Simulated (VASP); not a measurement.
Input of a VASP 6.6.1 run:

Contents of POSCAR:

```
AlGa3N4
1.0
   -2.2329541270      2.2329541270      4.4640314328
    2.2329541270     -2.2329541270      4.4640314328
    2.2329541270      2.2329541270     -4.4640314328
Al N Ga
1 4 3
Direct
    0.0000000000      0.0000000000      0.0000000000
    0.3662030331      0.3662030331      0.4877250377
    0.1215220045      0.6337969669      0.0000000000
    0.8784779955      0.8784779955      0.5122749623
    0.6337969669      0.1215220045      0.0000000000
    0.7500000000      0.2500000000      0.5000000000
    0.5000000000      0.5000000000      0.0000000000
    0.2500000000      0.7500000000      0.5000000000
```

Contents of INCAR.step1:

```
SYSTEM = AlGa3N4
PREC = Accurate
ENCUT = 520
ISMEAR = -1
SIGMA = 0.02
LREAL = .False.
LASPH = .True.
NELM = 60
NBANDS = 41
GGA = PE
ALGO = Normal
EDIFF = 1E-4
LWAVE = .True.
LCHARG = .False.
```

Contents of INCAR.step2:

```
SYSTEM = AlGa3N4
PREC = Accurate
ENCUT = 520
EDIFF = 1E-6
ISMEAR = -1
SIGMA = 0.02
LREAL = .False.
LASPH = .True.
NELM = 60
ALGO = Normal
ISIF = 2
LWAVE = .False.
LCHARG = .False.
METAGGA = R2SCAN
LMIXTAU = .True.
NBANDS = 41
ISTART = 1
```

The input KPOINTS:

```
Automatic mesh
0
Gamma
  8 8 8
  0 0 0
```

Potentials or basis: VASP PAW PBE potentials, release 64 (Al, N, Ga_d).

Run with:

```sh
$ cat potpaw_PBE.64/Al/POTCAR potpaw_PBE.64/N/POTCAR potpaw_PBE.64/Ga_d/POTCAR > POTCAR
$ cp INCAR.step1 INCAR
$ mpirun -np 1 vasp_std > vasp.out
$ cp INCAR.step2 INCAR
$ mpirun -np 1 vasp_std > vasp.out
```

(1) What does it give for the largest force?

(2) Predict the pressure.

## Answers

(1) 0.083 eV/Å.

(2) 0.8 GPa.

Caveat: the PAW data sets were made with another functional, which shifts forces and pressure a little.

The r2SCAN single point behind this (8 atoms in its input) needed 28 min (wall time) on one MPI rank of Intel Xeon Platinum 8488C (Sapphire Rapids). The host was shared with other jobs.
